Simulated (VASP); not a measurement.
# Tl (Im-3m) in VASP: further runs

The runs below take Tl through single point, relaxation of cell and atoms, with PBEsol+D4, BLYP+D3(BJ), HSE06+D3(BJ).

Program: VASP 6.6.1. These are calculated values, not measurements. Logs are shortened: lines on timing, memory, paths and dates and some standing lists are left out, and cuts for length are marked.

## Step 1: The cell of the first run

Symmetry: Im-3m, No. 229, cubic system. The conventional cell has a = 3.788 Å, b = 3.788 Å, c = 3.788 Å, α = 90.00°, β = 90.00°, γ = 90.00°. Within 4.3 Å of Tl (site symmetry m-3m) lie 14 Tl at 3.28 to 3.79 Å.

This isn't the form of Tl at room conditions, which is hcp.

## Step 2: Single point, PBEsol+D4, non-collinear spin, zero start, spin-orbit coupling

File INCAR:

```
SYSTEM = Tl
ALGO = Normal
EDIFF = 1E-6
ENCUT = 500
GGA = PS
GGA_COMPAT = .False.
ISIF = 2
ISMEAR = 0
IVDW = 13
LASPH = .True.
LCHARG = .True.
LORBIT = 11
LORBMOM = .True.
LREAL = .False.
LSORBIT = .True.
LVHAR = .True.
LWAVE = .False.
MAGMOM = 0 0 0
NBANDS = 24
NELM = 200
PREC = Accurate
SIGMA = 0.1
```

File KPOINTS:

```
Automatic mesh
0
Gamma
  10 10 10
  0.5 0.5 0.5
```

File POSCAR:

```
Tl
1.0
   -1.8941210741      1.8941210741      1.8941210741
    1.8941210741     -1.8941210741      1.8941210741
    1.8941210741      1.8941210741     -1.8941210741
Tl
1
Direct
    0.0000000000      0.0000000000      0.0000000000
```

Potentials or basis: VASP PAW PBE potentials, release 64 (Tl_d).

Command:

```
> cat potpaw_PBE.64/Tl_d/POTCAR > POTCAR
> mpirun -np 1 vasp_ncl > vasp.out
```

OUTCAR:

```text
SYSTEM = Tl
   EDIFF = 1E-6
   ENCUT = 500
   GGA = PS
   ISIF = 2
   ISMEAR = 0
   IVDW = 13
   LASPH = .True.
   LORBIT = 11
   LREAL = .False.
   LSORBIT = .True.
   NELM = 200
   PREC = Accurate

 ion  position               nearest neighbor table
   1  0.000  0.000  0.000-

  LATTYP: Found a body centered cubic cell.
 ALAT       =     3.7882421482

  Lattice vectors:

 A1 = (  -1.8941210741,   1.8941210741,   1.8941210741)
 A2 = (   1.8941210741,  -1.8941210741,   1.8941210741)
 A3 = (   1.8941210741,   1.8941210741,  -1.8941210741)

Analysis of symmetry for initial positions (statically):
=====================================================================
 Subroutine PRICEL returns:
 Original cell was already a primitive cell.

 Routine SETGRP: Setting up the symmetry group for a
 body centered cubic supercell.

 Subroutine GETGRP returns: Found 48 space group operations
 (whereof 48 operations were pure point group operations)
 out of a pool of 48 trial point group operations.

The static configuration has the point symmetry O_h .

Analysis of symmetry for dynamics (positions and initial velocities):
=====================================================================
 Subroutine PRICEL returns:
 Original cell was already a primitive cell.

 Routine SETGRP: Setting up the symmetry group for a
 body centered cubic supercell.

 Subroutine GETGRP returns: Found 48 space group operations
 (whereof 48 operations were pure point group operations)
 out of a pool of 48 trial point group operations.

The dynamic configuration has the point symmetry O_h .

Analysis of structural, dynamic, and magnetic symmetry:
=====================================================================
 Subroutine PRICEL returns:
 Original cell was already a primitive cell.

 Routine SETGRP: Setting up the symmetry group for a
 body centered cubic supercell.

 Subroutine GETGRP returns: Found 48 space group operations
 (whereof 48 operations were pure point group operations)
 out of a pool of 48 trial point group operations.

The overall configuration has the point symmetry O_h .

 Subroutine INISYM returns: Found 48 space group operations
 (whereof 48 operations are pure point group operations),
 and found     1 'primitive' translations
[... 147 lines left out ...]
 cond. band min:       6.7870162171   @ k =  -0.3500  -0.3500   0.0500
 fundamental gap:      0.0623607960
 Fermi energy:         6.7598577342

 k-point     1 :       0.0500    0.0500    0.0500
  band No.  band energies     occupation
      1      -5.8765      1.00000
      2      -5.8765      1.00000
      3      -5.8514      1.00000
      4      -5.8514      1.00000
      5      -3.8926      1.00000
      6      -3.8926      1.00000
[... 637 lines left out ...]
     23      24.4325      0.00000
     24      24.4325      0.00000

 [... further k-points ...]

------------------------ aborting loop because EDIFF is reached ----------------------------------------

  DFT-D4 for vdW energy calculation

  Edisp (eV):   -0.23014

  FORCE on cell =-STRESS in cart. coord.  units (eV):
  Direction    XX          YY          ZZ          XY          YZ          ZX
  --------------------------------------------------------------------------------------
  -------------------------------------------------------------------------------------
  Total       0.03269     0.03269     0.03269    -0.00000     0.00000     0.00000
  in kB       1.92654     1.92654     1.92654    -0.00000     0.00000     0.00000
  external pressure =        1.93 kB  Pullay stress =        0.00 kB

 VOLUME and BASIS-vectors are now :
 -----------------------------------------------------------------------------
  energy-cutoff  :      500.00
  volume of cell :       27.18
      direct lattice vectors                 reciprocal lattice vectors
    -1.894121074  1.894121074  1.894121074     0.000000000  0.263974678  0.263974678
     1.894121074 -1.894121074  1.894121074     0.263974678  0.000000000  0.263974678
     1.894121074  1.894121074 -1.894121074     0.263974678  0.263974678  0.000000000

 POSITION                                       TOTAL-FORCE (eV/Angst)
 -----------------------------------------------------------------------------------
      0.00000      0.00000      0.00000         0.000000      0.000000      0.000000
 -----------------------------------------------------------------------------------
    total drift:                                0.000000      0.000000      0.000000

  FREE ENERGIE OF THE ION-ELECTRON SYSTEM (eV)
  ---------------------------------------------------
  free  energy   TOTEN  =        -3.1625190354 eV

  energy  without entropy=       -3.1596927820  energy(sigma->0) =       -3.16110591

 orbital moment (x)

 # of ion     p       d       tot
 ----------------------------------------
  1        -0.000  -0.000  -0.000
 ----------------------------------------
           -0.000  -0.000  -0.000

 orbital moment (y)

 # of ion     p       d       tot
 ----------------------------------------
  1         0.000   0.000   0.000
 ----------------------------------------
            0.000   0.000   0.000

 orbital moment (z)

 # of ion     p       d       tot
 ----------------------------------------
  1         0.000  -0.000  -0.000
 ----------------------------------------
            0.000  -0.000  -0.000

 Spin-Orbit-Coupling matrix elements

 Ion:    1  E_soc:     -0.6282488
 l=   1
     0.0000000    -0.0553200    -0.0553200
    -0.0553200     0.0000000    -0.0553200
    -0.0553200    -0.0553200     0.0000000
 l=   2
     0.0000000    -0.0096107     0.0000000    -0.0096107    -0.0397774
    -0.0096107     0.0000000    -0.0298331    -0.0096107    -0.0099444
     0.0000000    -0.0298331     0.0000000    -0.0298331     0.0000000
    -0.0096107    -0.0096107    -0.0298331     0.0000000    -0.0099444
    -0.0397774    -0.0099444     0.0000000    -0.0099444     0.0000000
 l=   3
     0.0000000     0.0000000     0.0000000     0.0000000     0.0000000     0.0000000     0.0000000
     0.0000000     0.0000000     0.0000000     0.0000000     0.0000000     0.0000000     0.0000000
     0.0000000     0.0000000     0.0000000     0.0000000     0.0000000     0.0000000     0.0000000
     0.0000000     0.0000000     0.0000000     0.0000000     0.0000000     0.0000000     0.0000000
     0.0000000     0.0000000     0.0000000     0.0000000     0.0000000     0.0000000     0.0000000
     0.0000000     0.0000000     0.0000000     0.0000000     0.0000000     0.0000000     0.0000000
     0.0000000     0.0000000     0.0000000     0.0000000     0.0000000     0.0000000     0.0000000

 total charge

# of ion       s       p       d       tot
------------------------------------------
    1        1.168   0.427   9.637  11.232

 magnetization (x)

# of ion       s       p       d       tot
------------------------------------------
    1        0.000   0.000   0.000   0.000

 magnetization (y)

# of ion       s       p       d       tot
------------------------------------------
    1       -0.000  -0.000  -0.000  -0.000

 magnetization (z)

# of ion       s       p       d       tot
------------------------------------------
    1        0.000   0.000   0.000   0.000
```

Wall time 30 s (1 thread of Oxide Virtual Turin-like, shared host); peak memory 0.18 GiB.

What came out:

```yaml
Free_energy: -3.1625 eV
Pressure: 0.2 GPa
Net_moment: 0.00 μB per cell
Valence_electrons_inside_the_program's_atomic_spheres: Tl 11.23
Dispersion_energy_per_atom: -0.230 eV
```

Moments on the atoms (μB; x, y, z):
```
Tl  0.00 0.00 0.00
```

Caveat: the PAW data sets were made with another functional, which shifts forces and pressure a little.

## Step 3: Single point, BLYP+D3(BJ), non-collinear spin, zero start, spin-orbit coupling

This run uses another cell than the first one, of 29.93 Å³/atom.

File INCAR:

```
SYSTEM = Tl
AGGAC = 1.0
AGGAX = 1.0
ALDAC = 0.0
ALDAX = 1.0
ALGO = Normal
EDIFF = 1E-6
ENCUT = 500
GGA = B5
GGA_COMPAT = .False.
ISIF = 2
ISMEAR = 0
IVDW = 12
LASPH = .True.
LCHARG = .False.
LORBIT = 11
LORBMOM = .True.
LREAL = .False.
LSORBIT = .True.
LWAVE = .False.
MAGMOM = 0 0 0
NBANDS = 24
NELM = 200
PREC = Accurate
SIGMA = 0.025
VDW_A1 = 0.4298
VDW_A2 = 4.2359
VDW_S6 = 1.0
VDW_S8 = 2.6996
```

File KPOINTS:

```
k-points
0
Gamma
  10 10 10
  0 0 0
```

File POSCAR:

```
Tl
1.0
   -1.9559951735      1.9559951735      1.9559951735
    1.9559951735     -1.9559951735      1.9559951735
    1.9559951735      1.9559951735     -1.9559951735
Tl
1
Direct
    0.0000000000      0.0000000000      0.0000000000
```

Potentials or basis: VASP PAW PBE potentials, release 64 (Tl_d).

Command:

```
> cat potpaw_PBE.64/Tl_d/POTCAR > POTCAR
> mpirun -np 1 vasp_ncl > vasp.out
```

Run time: 69 s. Hardware: 1 thread of Oxide Virtual Turin-like, shared host; peak memory 0.24 GiB.

It converged, with:

* Free energy: -2.7570 eV
* Pressure: 0.0 GPa
* Net moment: 0.00 μB per cell
* Valence electrons inside the program's atomic spheres: Tl 11.24
* Dispersion energy per atom: -0.806 eV

Moments on the atoms (μB; x, y, z):
```
Tl  0.00 0.00 0.00
```

Caveat: the PAW data sets were made with another functional, which shifts forces and pressure a little.

## Step 4: Relaxation of cell and atoms, PBEsol+D4, non-collinear spin, zero start, spin-orbit coupling

This run uses another cell than the first one, of 29.93 Å³/atom.

File INCAR:

```
PREC = Accurate ; ENCUT = 500
EDIFF = 1E-7 ; ISMEAR = 0
SIGMA = 0.1 ; LREAL = F
LASPH = T ; NELM = 200
ALGO = Normal ; ISIF = 3
LWAVE = F ; LCHARG = F
LNONCOLLINEAR = T ; MAGMOM = 0 0 0
LORBIT = 11 ; LSORBIT = T
GGA_COMPAT = F ; LORBMOM = T
GGA = PS ; IVDW = 13
IBRION = 2 ; NSW = 60
EDIFFG = -0.02 ; NELMIN = 4
```

File KPOINTS:

```
Automatic mesh
0
Gamma
  10 10 10
  0.5 0.5 0.5
```

POSCAR is that of step 3.

Command:

```
> cat potpaw_PBE.64/Tl_d/POTCAR > POTCAR
> mpirun -np 1 vasp_ncl > vasp.out
```

Run time: 80 s. Hardware: 1 thread of Oxide Virtual Turin-like, shared host; peak memory 0.23 GiB.

The run converged. Its results:

- Free energy: -3.1641 eV
- Relaxed volume: 27.29 Å³/atom
- Relaxed cell: a = 3.285 Å, b = 3.285 Å, c = 3.285 Å, α = 109.47°, β = 109.47°, γ = 109.47°
- Space group after relaxing (to 0.1 Å): Im-3m (No. 229)
- Energy gained by relaxing: 28.4 meV/atom
- Ionic steps: 3
- Pressure after relaxing: 0.0 GPa
- Net moment: 0.00 μB per cell
- Valence electrons inside the program's atomic spheres: Tl 11.23
- Dispersion energy per atom: -0.229 eV

The path:
| step | energy change (eV) | largest force (eV/Å) | pressure (GPa) | volume (Å³) |
| --- | --- | --- | --- | --- |
| 1 | 0.0000 | 0.0000 | -3.09 | 29.93 |
| 2 | -0.0281 | 0.0000 | -0.34 | 27.50 |
| 3 | -0.0284 | 0.0000 | -0.03 | 27.29 |

Final structure:
```xyz
1
Lattice="-1.8966 1.8966 1.8966 1.8966 -1.8966 1.8966 1.8966 1.8966 -1.8966" Properties=species:S:1:pos:R:3 pbc="T T T"
Tl    0.0000    0.0000    0.0000
```

Moments on the atoms (μB; x, y, z):
```
Tl  0.00 0.00 0.00
```

Caveat: the PAW data sets were made with another functional, which shifts forces and pressure a little.

## Step 5: Single point, HSE06+D3(BJ)

This run uses another cell than the first one, of 29.93 Å³/atom.

POSCAR is that of step 4.

File INCAR.step1:

```
SYSTEM = Tl
  PREC = Accurate
  ENCUT = 400
  EDIFF = 1E-5
  ISMEAR = 0
  SIGMA = 0.05
  LREAL = .FALSE.
  LASPH = .TRUE.
  NELM = 120
  ALGO = Normal
  ISIF = 2
  LWAVE = .TRUE.
  LCHARG = .FALSE.
  GGA = PE
  NBANDS = 12
  GGA_COMPAT = .FALSE.
```

File INCAR.step2:

```
SYSTEM = Tl
  PREC = Accurate
  ENCUT = 400
  EDIFF = 1E-6
  ISMEAR = 0
  SIGMA = 0.05
  LREAL = .FALSE.
  LASPH = .TRUE.
  NELM = 120
  ALGO = Normal
  ISIF = 2
  LWAVE = .FALSE.
  LCHARG = .FALSE.
  GGA = PE
  LHFCALC = .TRUE.
  HFSCREEN = 0.2079
  PRECFOCK = Normal
  IVDW = 12
  VDW_S6 = 1.0
  VDW_S8 = 2.31
  VDW_A1 = 0.383
  VDW_A2 = 5.685
  ISTART = 1
  NBANDS = 12
  GGA_COMPAT = .FALSE.
```

File KPOINTS:

```
Automatic mesh
0
G
  7 7 7
  0 0 0
```

Potentials or basis: VASP PAW PBE potentials, release 64 (Tl_d).

Command:

```
> cat potpaw_PBE.64/Tl_d/POTCAR > POTCAR
> cp INCAR.step1 INCAR
> mpirun -np 1 vasp_std > vasp.out
> cp INCAR.step2 INCAR
> mpirun -np 1 vasp_std > vasp.out
```

OUTCAR:

```text
SYSTEM = Tl
   PREC = Accurate
   ENCUT = 400
   EDIFF = 1E-6
   ISMEAR = 0
   LREAL = .FALSE.
   LASPH = .TRUE.
   NELM = 120
   ISIF = 2
   GGA = PE
   LHFCALC = .TRUE.
   HFSCREEN = 0.2079
   PRECFOCK = Normal
   IVDW = 12
   ISTART = 1
 IVDW          = 12

 ion  position               nearest neighbor table
   1  0.000  0.000  0.000-

  LATTYP: Found a body centered cubic cell.
 ALAT       =     3.9119903470

  Lattice vectors:

 A1 = (  -1.9559951735,   1.9559951735,   1.9559951735)
[... 483 lines left out ...]
     11      14.0824      0.00000
     12      24.7963      0.00000

------------------------ aborting loop because EDIFF is reached ----------------------------------------

 Edisp (eV)   -0.50666

 E8    (eV) :    -0.3755

  FORCE on cell =-STRESS in cart. coord.  units (eV):
  Direction    XX          YY          ZZ          XY          YZ          ZX
  --------------------------------------------------------------------------------------
  -------------------------------------------------------------------------------------
  Total      -0.53320    -0.53320    -0.53320     0.00000     0.00000     0.00000
  in kB     -28.53904   -28.53904   -28.53904     0.00000     0.00000     0.00000
  external pressure =      -28.54 kB  Pullay stress =        0.00 kB

 VOLUME and BASIS-vectors are now :
 -----------------------------------------------------------------------------
  energy-cutoff  :      400.00
  volume of cell :       29.93
      direct lattice vectors                 reciprocal lattice vectors
    -1.955995174  1.955995174  1.955995174     0.000000000  0.255624353  0.255624353
     1.955995174 -1.955995174  1.955995174     0.255624353  0.000000000  0.255624353
     1.955995174  1.955995174 -1.955995174     0.255624353  0.255624353  0.000000000

 POSITION                                       TOTAL-FORCE (eV/Angst)
 -----------------------------------------------------------------------------------
      0.00000      0.00000      0.00000        -0.000000      0.000000      0.000000
 -----------------------------------------------------------------------------------
    total drift:                               -0.000010      0.000017     -0.000058

  FREE ENERGIE OF THE ION-ELECTRON SYSTEM (eV)
  ---------------------------------------------------
  free  energy   TOTEN  =        -2.9639901100 eV

  energy  without entropy=       -2.9637421186  energy(sigma->0) =       -2.96386611
```

OUTCAR.step1:

```text
SYSTEM = Tl
   PREC = Accurate
   ENCUT = 400
   EDIFF = 1E-5
   ISMEAR = 0
   LREAL = .FALSE.
   LASPH = .TRUE.
   NELM = 120
[... 510 lines left out ...]
 -----------------------------------------------------------------------------------
      0.00000      0.00000      0.00000        -0.000000     -0.000000     -0.000000
 -----------------------------------------------------------------------------------
    total drift:                                0.000000      0.000000      0.000000

  FREE ENERGIE OF THE ION-ELECTRON SYSTEM (eV)
  ---------------------------------------------------
  free  energy   TOTEN  =        -2.1723645607 eV

  energy  without entropy=       -2.1721132043  energy(sigma->0) =       -2.17223888
```

It took 31 min on 1 thread of Oxide Virtual Turin-like, shared host; peak memory 0.22 GiB.

What came out:

```
Free energy                : -2.9640 eV
Pressure                   : -2.9 GPa
Band gap on the k mesh     : zero (an odd number of electrons rules out a gap without spin polarisation)
Dispersion energy per atom : -0.507 eV
```

Caveat: three body term missing; the PAW data sets were made with another functional, which shifts forces and pressure a little; spin-orbit coupling is left out, which moves the levels of the heavy elements.

## Step 6: Overview

| task | level | spin | cell | k mesh | cutoff (eV) | smearing | grid for exact exchange (PRECFOCK) | share of exact exchange | screening parameter | pressure (GPa) | moment (μB) |
| --- | --- | --- | --- | --- | --- | --- | --- | --- | --- | --- | --- |
| single point | PBEsol+D4 | non-collinear, zero start, SOC | a = 3.281 Å, angles 109.5°, 1 atom | 10 × 10 × 10, shifted | 500 | gaussian 0.1 eV | - | - | - | 0.2 | 0.00 |
| single point | BLYP+D3(BJ) | non-collinear, zero start, SOC | a = 3.388 Å, angles 109.5°, 1 atom | 10 × 10 × 10 | 500 | gaussian 0.025 eV | - | - | - | 0.0 | 0.00 |
| relaxation of cell and atoms | PBEsol+D4 | non-collinear, zero start, SOC | relaxed from a = 3.388 Å, angles 109.5°, 1 atom | 10 × 10 × 10, shifted | 500 | gaussian 0.1 eV | - | - | - | 0.0 | 0.00 |
| single point | HSE06+D3(BJ) | off | a = 3.388 Å, angles 109.5°, 1 atom | 7 × 7 × 7 | 400 | gaussian 0.05 eV | Normal | 0.25 | 0.2079 1/Å | -2.9 | - |

Alike in all rows: potentials or basis VASP PAW PBE potentials, release 64 (Tl_d).

Caveats: the PAW data sets were made with another functional, which shifts forces and pressure a little; three body term missing (at least some runs); spin-orbit coupling is left out, which moves the levels of the heavy elements (at least some runs).

Total energies depend on the potentials used, so only differences within one code and one set of settings carry meaning.

The gap in the log of VASP goes by the Fermi energy; the results here count the filled bands.